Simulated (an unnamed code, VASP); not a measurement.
Two plane-wave programs on SiC

```xyz
8
Lattice="6.1604 0.0000 0.0000 -3.0802 5.3350 0.0000 0.0000 0.0000 19.6000" Properties=species:S:1:pos:R:3 pbc="T T T"
Si    0.0000    1.7783    7.3358
Si   -1.5352    4.4483    7.3357
Si    3.0833    1.7781    7.3223
Si    1.5446    4.4428    7.3357
C     1.5410    0.8928    7.3184
C     0.0031    3.5565    7.3375
C     4.6212    0.8851    7.3184
C     3.0878    3.5565    7.3183
```

Alike in both runs: task single point; functional PBE; k mesh 6 × 6 × 1; occupations gaussian, width 0.04 eV; no spin polarisation.

|  | VASP | unnamed code |
| --- | --- | --- |
| version | VASP 6.6.1 | unnamed code |
| potentials or method | VASP PAW PBE potentials, release 64 (Si, C) | scalar-relativistic, plane waves, PAW |
| plane-wave cutoff (eV) | 520 | 420 |
| valence electrons in the cell | 32 | 32 |

VASP gave:

* gap on the k mesh at the Fermi level (eV): 2.57
* least direct gap on the mesh (eV): 2.60
* rms of the force components (eV/Å): 0.040

Question: What did the unnamed code give for the same quantities?

Answer: gap on the k mesh at the Fermi level (eV): 2.58; least direct gap on the mesh (eV): 2.61; rms of the force components (eV/Å): 0.040.

Atom by atom the forces differ by 0.000 eV/Å (rms over components). With one functional, cell and mesh, what is left measures potentials, basis and numerics. The unnamed code's warnings: structure snapped to symmetry.

Time and hardware:

|  | VASP | unnamed code |
| --- | --- | --- |
| wall time | not given | 4.5 s |
| run on | 1 core | 4 threads |
| processor | virtual AMD Turin | Intel Xeon Platinum 8488C (Sapphire Rapids) |
| launch command | `mpirun -np 1 vasp_std > vasp.out` | `dft run input.yaml --threads 4 --pin off --max-ram 10240MiB --backend cpu --events-out ev --progress --plain --runs-dir out` |

Each time is that of a single run on a shared host, so it is rough. A run may also have computed things that aren't shown. The unnamed code was a development build. These times show the scale of the cost.
